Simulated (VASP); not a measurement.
# BeS (P1) in VASP: single point with r2SCAN

Aim: the single point of BeS with r2SCAN.

Program: VASP 6.6.1. These are calculated values, not measurements. Logs are shortened: lines on timing, memory, paths and dates and some standing lists are left out, and cuts for length are marked.

**1. The cell of the first run**

The typed cell holds 16 atoms: a = 6.885 Å, b = 6.885 Å, c = 6.885 Å, α = 60.00°, β = 60.00°, γ = 60.00°.

**2. Single point, r2SCAN**

Input file POSCAR:

```
BeS
1.0
    0.0000000000      4.8686124607      4.8686124607
    4.8686124607      0.0000000000      4.8686124607
    4.8686124607      4.8686124607      0.0000000000
Be S
8 8
Direct
    0.0154067510      0.0026061840     -0.0059767542
    0.0110584895     -0.0048218050      0.4994374721
    0.0001099903      0.5100741782     -0.0083149974
   -0.0122205249      0.4981291938      0.4983401369
    0.5124524739     -0.0028483475     -0.0013789350
    0.4870505753     -0.0064401306      0.5265228072
    0.4871556361      0.4991839091      0.0129636525
    0.4987048198      0.4974547717      0.4813154711
    0.1431611174      0.1396046626      0.1074121229
    0.1206443324      0.1179131641      0.6362115541
    0.1176902053      0.6339654316      0.1276117179
    0.1148994718      0.6273358220      0.6118357179
    0.6346952083      0.1145967161      0.1404050960
    0.6350817661      0.1223788101      0.6286351655
    0.6260499320      0.6234504234      0.1185784460
    0.6078571716      0.6226279098      0.6284924144
```

Input file INCAR.step1:

```
PREC = Accurate ; ENCUT = 520
ISMEAR = -1 ; SIGMA = 0.039
LREAL = Auto ; LASPH = T
NELM = 80 ; NBANDS = 46
GGA = PE ; ALGO = Normal
EDIFF = 1E-4 ; LWAVE = T
LCHARG = F
```

Input file INCAR.step2:

```
PREC = Accurate ; ENCUT = 520
EDIFF = 1E-7 ; ISMEAR = -1
SIGMA = 0.039 ; LREAL = Auto
LASPH = T ; NELM = 80
ALGO = Normal ; ISIF = 2
LWAVE = F ; LCHARG = F
METAGGA = R2SCAN ; LMIXTAU = T
NBANDS = 46 ; ISTART = 1
```

Input file KPOINTS:

```
regular mesh
0
Gamma
  2 2 2
```

Potentials or basis: VASP PAW PBE potentials, release 64 (Be, S).

Started as:

```console
> cat potpaw_PBE.64/Be/POTCAR potpaw_PBE.64/S/POTCAR > POTCAR
> cp INCAR.step1 INCAR
> mpirun -np 1 vasp_std > vasp.out
> cp INCAR.step2 INCAR
> mpirun -np 1 vasp_std > vasp.out
```

OUTCAR:

```text
PREC = Accurate
   ENCUT = 520
   EDIFF = 1E-7
   ISMEAR = -1
   LREAL = Auto
   LASPH = T
   NELM = 80
   ISIF = 2
   METAGGA = R2SCAN
   ISTART = 1

 ion  position               nearest neighbor table
   1  0.015  0.003  0.994-  10 2.01  11 2.08   9 2.13  13 2.14
   2  0.011  0.995  0.499-  12 2.08  10 2.08  14 2.11   9 2.21
   3  0.000  0.510  0.992-   9 2.09  15 2.10  11 2.12  12 2.14
   4  0.988  0.498  0.498-  12 2.08  11 2.09  16 2.14  10 2.14
   5  0.512  0.997  0.999-   9 2.08  14 2.08  15 2.10  13 2.15
   6  0.487  0.994  0.527-  10 2.06  16 2.09  14 2.14  13 2.17
[... 8 lines left out ...]
  15  0.626  0.623  0.119-   8 2.04   7 2.08   5 2.10   3 2.10
  16  0.608  0.623  0.628-   6 2.09   4 2.14   8 2.15   7 2.16

  LATTYP: Found a face centered cubic cell.
 ALAT       =     9.7372249214

  Lattice vectors:

 A1 = (   0.0000000000,   4.8686124607,   4.8686124607)
 A2 = (   4.8686124607,   0.0000000000,   4.8686124607)
 A3 = (   4.8686124607,   4.8686124607,   0.0000000000)

Analysis of symmetry for initial positions (statically):
=====================================================================
 Subroutine PRICEL returns:
 Original cell was already a primitive cell.

 Routine SETGRP: Setting up the symmetry group for a
 face centered cubic supercell.

 Subroutine GETGRP returns: Found  1 space group operations
 (whereof  1 operations were pure point group operations)
 out of a pool of 48 trial point group operations.

The static configuration has the point symmetry C_1 .

Analysis of symmetry for dynamics (positions and initial velocities):
=====================================================================
 Subroutine PRICEL returns:
 Original cell was already a primitive cell.

 Routine SETGRP: Setting up the symmetry group for a
 face centered cubic supercell.

 Subroutine GETGRP returns: Found  1 space group operations
 (whereof  1 operations were pure point group operations)
 out of a pool of 48 trial point group operations.

The dynamic configuration has the point symmetry C_1 .

 Subroutine INISYM returns: Found  1 space group operations
 (whereof  1 operations are pure point group operations),
 and found     1 'primitive' translations

----------------------------------------------------------------------------------------

                                     Primitive cell

  volume of cell :     230.8052

  direct lattice vectors                    reciprocal lattice vectors
     0.000000000  4.868612461  4.868612461    -0.102698665  0.102698665  0.102698665
     4.868612461  0.000000000  4.868612461     0.102698665 -0.102698665  0.102698665
     4.868612461  4.868612461  0.000000000     0.102698665  0.102698665 -0.102698665

  length of vectors
     6.885257772  6.885257772  6.885257772     0.177879306  0.177879306  0.177879306

  position of ions in fractional coordinates (direct lattice)
     0.015406751  0.002606184  0.994023246
     0.011058490  0.995178195  0.499437472
     0.000109990  0.510074178  0.991685003
     0.987779475  0.498129194  0.498340137
     0.512452474  0.997151653  0.998621065
     0.487050575  0.993559869  0.526522807
[... 8 lines left out ...]
     0.626049932  0.623450423  0.118578446
     0.607857172  0.622627910  0.628492414

  ion indices of the primitive-cell ions
   primitive index   ion index
                 1           1
                 2           2
                 3           3
                 4           4
                 5           5
                 6           6
[... 8 lines left out ...]
                15          15
                16          16

----------------------------------------------------------------------------------------

 KPOINTS: regular mesh

Automatic generation of k-mesh.
 Grid dimensions read from file:
 generate k-points for:    2    2    2

 Generating k-lattice:

  Cartesian coordinates                     Fractional coordinates (reciprocal lattice)
    -0.051349332  0.051349332  0.051349332     0.500000000  0.000000000  0.000000000
     0.051349332 -0.051349332  0.051349332     0.000000000  0.500000000  0.000000000
     0.051349332  0.051349332 -0.051349332     0.000000000  0.000000000  0.500000000

  Length of vectors
     0.088939653  0.088939653  0.088939653

  Shift w.r.t. Gamma in fractional coordinates (k-lattice)
     0.000000000  0.000000000  0.000000000

 Subroutine IBZKPT returns following result:
 ===========================================

 Found      8 irreducible k-points:

 Following reciprocal coordinates:
            Coordinates               Weight
  0.000000  0.000000  0.000000      1.000000
  0.500000  0.000000  0.000000      1.000000
  0.000000  0.500000  0.000000      1.000000
  0.000000  0.000000  0.500000      1.000000
  0.500000  0.500000  0.500000      1.000000
  0.500000  0.500000  0.000000      1.000000
  0.000000  0.500000  0.500000      1.000000
  0.500000  0.000000  0.500000      1.000000
   k-points           NKPTS =      8   k-points in BZ     NKDIM =      8   number of bands    NBANDS=     46
   number of dos      NEDOS =    301   number of ions     NIONS =     16
   total plane-waves  NPLWV = 157464
   dimension x,y,z NGX =    54 NGY =   54 NGZ =   54
   dimension x,y,z NGXF=   108 NGYF=  108 NGZF=  108
   ions per type =               8   8
   NGX,Y,Z   is equivalent  to a cutoff of  13.04, 13.04, 13.04 a.u.
   NGXF,Y,Z  is equivalent  to a cutoff of  26.08, 26.08, 26.08 a.u.
 SYSTEM =  unknown system
   PREC   = accura    normal or accurate (medium, high low for compatibility)
   ISTART =      1    job   : 0-new  1-cont  2-samecut
   ICHARG =      0    charge: 1-file 2-atom 10-const
   ISPIN  =      1    spin polarized calculation?
   LNONCOLLINEAR =      F non collinear calculations
   LSORBIT =      F    spin-orbit coupling
   LASPH  =      T    aspherical Exc in radial PAW
   ENCUT  =  520.0 eV  38.22 Ry    6.18 a.u.  12.80 12.80 12.80*2*pi/ulx,y,z
   NELM   =     80;   NELMIN=  2; NELMDL=  0     # of ELM steps
   EDIFF  = 0.1E-06   stopping-criterion for ELM
   LREAL  =      T    real-space projection
   EDIFFG = 0.1E-05   stopping-criterion for IOM
   NSW    =      0    number of steps for IOM
   IBRION =     -1    ionic relax: 0-MD 1-quasi-New 2-CG
   NFREE  =      0    steps in history (QN), initial steepest desc. (CG)
   ISIF   =      2    stress and relaxation
   ISYM   =      2    0-nonsym 1-usesym 2-fastsym
   POTIM  = 0.5000    time-step for ionic-motion
   TEBEG  =    0.0;   TEEND  =   0.0 temperature during run
   PSTRESS=    0.0 pullay stress
   NELECT =      64.0000    total number of electrons
   NUPDOWN=      -1.0000    fix difference up-down
   EMIN   =  10.00;   EMAX   =-10.00  energy-range for DOS
   EFERMI =   0.00;   METHOD = LEGACY
   ISMEAR =    -1;   SIGMA  =   0.04  broadening in eV -4-tet -1-fermi 0-gaus
   EFERMI_NEDOS =   21; number of points for ismear=-14 and -15
   IALGO  =     38    algorithm
   IMIX   =      4    mixing-type and parameters
     AMIX     =   0.40;   BMIX     =  1.00
     AMIX_MAG =   1.60;   BMIX_MAG =  1.00
  volume/ion in A,a.u.               =      14.43        97.35
  Fermi-wavevector in a.u.,A,eV,Ry     =   1.067545  2.017368 15.505918  1.139653
  Thomas-Fermi vector in A             =   2.203165
   LORBIT       =      0    0 simple, 1 ext, 2 COOP (PROOUT), +10 PAW based schemes
   METAGGA = R2SCAN    functional components
   LHFCALC =     F    Hartree Fock is set to
   AEXX    =    0.0000 exact exchange contribution
   IVDW    =     0    specifies the selected vdW correction
   LEPSILON=     F    determine dielectric tensor
   LRPA    =     F    only Hartree local field effects (RPA)
 non-spin polarized calculation
  energy-cutoff  :      520.00
  volume of cell :      230.81
 maximum number of plane-waves:      6230
 NGX is ok and might be reduce to    54
   NGX = 25   NGY = 25   NGZ = 25

 number of electron      63.9999999 magnetization

 Free energy of the ion-electron system (eV)
  ---------------------------------------------------
  ext. energy  EPLUGINS =         0.00000000
  ---------------------------------------------------
  free energy    TOTEN  =      -117.54157587 eV

  energy without entropy =     -117.54157587  energy(sigma->0) =     -117.54157587

 E-fermi :   4.8247     XC(G=0): -10.1261

 val. band max:        3.9207559728   @ k =   0.0000   0.0000   0.0000
 cond. band min:       7.1996516896   @ k =   0.0000   0.0000   0.0000
 fundamental gap:      3.2788957169
 Fermi energy:         4.8247363038

 k-point     1 :       0.0000    0.0000    0.0000
  band No.  band energies     occupation
      1     -10.3720      2.00000
      2      -8.9654      2.00000
      3      -8.7772      2.00000
      4      -8.5678      2.00000
      5      -8.5583      2.00000
      6      -8.3122      2.00000
[... 36 lines left out ...]
     43      10.1415      0.00000
     44      10.1675      0.00000

 k-point     2 :       0.5000    0.0000    0.0000
  band No.  band energies     occupation
      1      -9.7802      2.00000
      2      -9.6094      2.00000
      3      -8.7070      2.00000
      4      -8.5869      2.00000
      5      -8.5380      2.00000
      6      -8.4113      2.00000
[... 36 lines left out ...]
     43      11.1384      0.00000
     44      11.1951      0.00000

 k-point     3 :       0.0000    0.5000    0.0000
  band No.  band energies     occupation
      1      -9.7458      2.00000
      2      -9.6551      2.00000
      3      -8.6850      2.00000
      4      -8.6247      2.00000
      5      -8.5115      2.00000
      6      -8.4145      2.00000
[... 224 lines left out ...]
     43      12.2561      0.00000
     44      12.3459      0.00000

 k-point     8 :       0.5000    0.0000    0.5000
  band No.  band energies     occupation
      1      -9.5251      2.00000
      2      -9.4311      2.00000
      3      -9.0503      2.00000
      4      -8.8576      2.00000
      5      -8.6837      2.00000
      6      -8.5886      2.00000
[... 36 lines left out ...]
     43      12.2288      0.00000
     44      12.2828      0.00000
 [bands above 44 left out]

------------------------ aborting loop because EDIFF is reached ----------------------------------------

  FORCE on cell =-STRESS in cart. coord.  units (eV):
  Direction    XX          YY          ZZ          XY          YZ          ZX
  --------------------------------------------------------------------------------------
  -------------------------------------------------------------------------------------
  Total        1.4585858      1.3214853      1.1998428      0.0425888     -0.2893835     -0.1561157
  in kB       10.1250447      9.1733358      8.3289320      0.2956380     -2.0088092     -1.0837062
  external PRESSURE =       9.2091042 kB  Pullay stress =       0.0000000 kB

 VOLUME and BASIS-vectors are now :
 -----------------------------------------------------------------------------
  energy-cutoff  :      520.00
  volume of cell :      230.81
      direct lattice vectors                 reciprocal lattice vectors
     0.000000000  4.868612461  4.868612461    -0.102698665  0.102698665  0.102698665
     4.868612461  0.000000000  4.868612461     0.102698665 -0.102698665  0.102698665
     4.868612461  4.868612461  0.000000000     0.102698665  0.102698665 -0.102698665

 POSITION                                       TOTAL-FORCE (eV/Angst)
 -----------------------------------------------------------------------------------
      4.85220      4.91452      0.08770         0.884681      0.118570     -0.498308
      7.27670      2.48541      4.89898        -0.235299     -0.594994      0.025166
      7.31148      4.82867      2.48389        -0.233786     -0.004568      0.098867
      4.85142      7.23534      7.23431         0.319108     -0.065945     -0.159797
      9.71664      7.35683      7.34968         0.392700      0.152970      0.271984
      7.40069      4.93470      7.20852        -0.678826      0.032116      0.673538
[... 8 lines left out ...]
      3.61265      3.62531      6.08333         0.013057     -0.029953      0.242062
      6.09122      6.01931      5.99076        -0.057168      0.372259     -0.024851
 -----------------------------------------------------------------------------------
    total drift:                                0.000779      0.004328      0.001756

  FREE ENERGIE OF THE ION-ELECTRON SYSTEM (eV)
  ---------------------------------------------------
  free  energy   TOTEN  =      -117.5415758653 eV

  energy  without entropy=     -117.5415758653  energy(sigma->0) =     -117.54157587
```

Wall time 17 min (1 thread of AMD EPYC 7R43 (Zen 3), shared host); peak memory 0.38 GiB.

Results:

| Quantity | Value |
| --- | --- |
| Free energy | -117.5416 eV |
| Pressure | 0.9 GPa |
| Largest force | 1.022 eV/Å |
| Band gap on the k mesh | 3.28 eV, direct |

Forces in eV/Å, atoms in the order of the input:
```
Be   0.885  0.119 -0.498
Be  -0.235 -0.595  0.025
Be  -0.234 -0.005  0.099
Be   0.319 -0.066 -0.160
Be   0.393  0.153  0.272
Be  -0.679  0.032  0.674
Be  -0.825  0.051 -0.003
Be   0.721  0.492 -0.261
S    0.246  0.283 -0.849
S   -0.153 -0.553  0.612
S   -0.453  0.034 -0.258
S    0.074  0.671  0.259
S    0.229 -0.508 -0.003
S   -0.243 -0.450 -0.125
S    0.013 -0.030  0.242
S   -0.057  0.372 -0.025
```

Levels at points of the mesh, in eV from the valence-band top:
```
           k point  band 30  band 31  band 32  band 33  band 34  band 35
(0.00, 0.00, 0.00)    -0.04    -0.03     0.00     3.28     3.49     3.84
(0.50, 0.00, 0.00)    -0.69    -0.48    -0.47     5.01     5.03     5.08
(0.00, 0.50, 0.00)    -0.68    -0.53    -0.49     4.92     5.01     5.15
(0.00, 0.00, 0.50)    -0.66    -0.56    -0.55     4.99     5.05     5.14
(0.50, 0.50, 0.50)    -0.63    -0.59    -0.48     4.90     4.96     5.17
(0.50, 0.50, 0.00)    -1.16    -1.11    -0.94     4.90     4.90     6.21
(0.00, 0.50, 0.50)    -1.28    -0.96    -0.83     4.90     4.93     6.12
(0.50, 0.00, 0.50)    -1.14    -1.11    -0.97     4.89     4.93     6.16
```

Caveat: the k points lie up to 0.56 Å⁻¹ apart; the PAW data sets were made with another functional, which shifts forces and pressure a little.
